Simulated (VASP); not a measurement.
Wanted: the native input for a VASP 6.6.1 run.

```
Task                   : single point
Functional             : PBEsol
Potentials or basis    : VASP PAW PBE potentials, release 64 (Cs_sv, Sn_d, I)
Cutoff                 : 500 eV
k mesh                 : 6 × 6 × 6
Occupations            : gaussian, width 0.03 eV
Spin                   : no spin polarisation
Dipole correction      : no
Further INCAR settings : ALGO = Normal; EDIFF = 1e-06; NBANDS = 30
```

The structure of CsSnI3 lies in POSCAR:

```
CsSnI3
1.0
    6.2057000000      0.0000000000      0.0000000000
    0.0000000000      6.2057000000      0.0000000000
    0.0000000000      0.0000000000      6.2057000000
Cs Sn I
1 1 3
Direct
    0.0000000000      0.0000000000      0.0000000000
    0.5000000000      0.5000000000      0.5000000000
    0.0000000000      0.5000000000      0.5000000000
    0.5000000000      0.0000000000      0.5000000000
    0.5000000000      0.5000000000      0.0000000000
```

The input as run:

INCAR

```
ALGO = Normal
EDIFF = 1E-6
ENCUT = 500
GGA = PS
GGA_COMPAT = F
ISIF = 2
ISMEAR = 0
LASPH = T
LCHARG = F
LREAL = F
LWAVE = F
NBANDS = 30
NELM = 120
PREC = Accurate
SIGMA = 0.03
```

KPOINTS

```
k-points
0
Gamma
  6 6 6
```

Potentials or basis: VASP PAW PBE potentials, release 64 (Cs_sv, Sn_d, I).

The run is started by

```sh
$ cat potpaw_PBE.64/Cs_sv/POTCAR potpaw_PBE.64/Sn_d/POTCAR potpaw_PBE.64/I/POTCAR > POTCAR
$ mpirun -np 1 vasp_std > vasp.out
```

It gave:

```
Pressure               : -0.6 GPa
Band gap on the k mesh : 0.26 eV
```

Caveat: semilocal functionals underestimate gaps, and a narrow one can read as zero; the PAW data sets were made with another functional, which shifts forces and pressure a little; spin-orbit coupling is left out, which moves the levels of the heavy elements.

Run time: 2.6 min on 1 thread of Intel Xeon 8481C, on a shared host, peak memory 0.4 GiB.
